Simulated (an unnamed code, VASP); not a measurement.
## ZrGa2Se2 in VASP and in the unnamed code

```
Zr Ga Se
1.0
    -1.77438    1.77438    8.48593
     1.77438   -1.77438    8.48593
     1.77438    1.77438   -8.48593
Zr Ga Se
1 2 2
Direct
  0.00000 0.00000 0.00000
  0.75000 0.25000 0.50000
  0.25000 0.75000 0.50000
  0.58962 0.58962 0.00000
  0.41038 0.41038 0.00000
```

Change from the starting cell: species swapped into the BaCo2As2 type (I4/mmm, No. 139).

Alike in both runs: functional PBE; k mesh 6 × 6 × 6; occupations gaussian, width 0.1 eV; no spin polarisation.

The unnamed code relaxed the structure, and its values are those at the end. VASP's run is a single point on that final structure, the one shown.

|  | VASP | unnamed code |
| --- | --- | --- |
| version | VASP 6.6.1 | unnamed code |
| potentials or method | VASP PAW PBE potentials, release 64 (Zr_sv, Ga_d, Se) | scalar-relativistic, plane waves, PAW |
| plane-wave cutoff (eV) | 520 | 420 |
| valence electrons in the cell | 50 | 70 |

VASP gave:

* gap on the k mesh at the Fermi level (eV): none
* pressure (GPa): -0.1
* rms of the force components (eV/Å): 0.010

Q: What did the unnamed code give for the same quantities?

A: gap on the k mesh at the Fermi level (eV): none; pressure (GPa): -0.2; rms of the force components (eV/Å): 0.007.

A gap of «none» marks a metal or a gap that the smearing closes. VASP's potentials hold 50 valence electrons a cell and the unnamed code's 70, so a difference there can come from the potentials and not from the codes.

The k mesh is coarse, so the values compare programs but aren't converged.

Time and hardware:

|  | VASP | unnamed code |
| --- | --- | --- |
| wall time | not given | 159 s |
| run on | 1 core | 1 thread |
| processor | Intel Xeon Platinum 8488C (Sapphire Rapids) | Intel Xeon Platinum 8375C (Ice Lake) |
| launch command | `mpirun -np 1 vasp_std > vasp.out` | `dft run input.yaml --threads 1 --pin off --max-ram 2560MiB --backend cpu --events-out ev --progress --plain --runs-dir out` |

Each run was timed once on a host shared with other jobs, which can slow it. The unnamed code's time covers its whole relaxation, of 16 steps. The unnamed code was a development build.
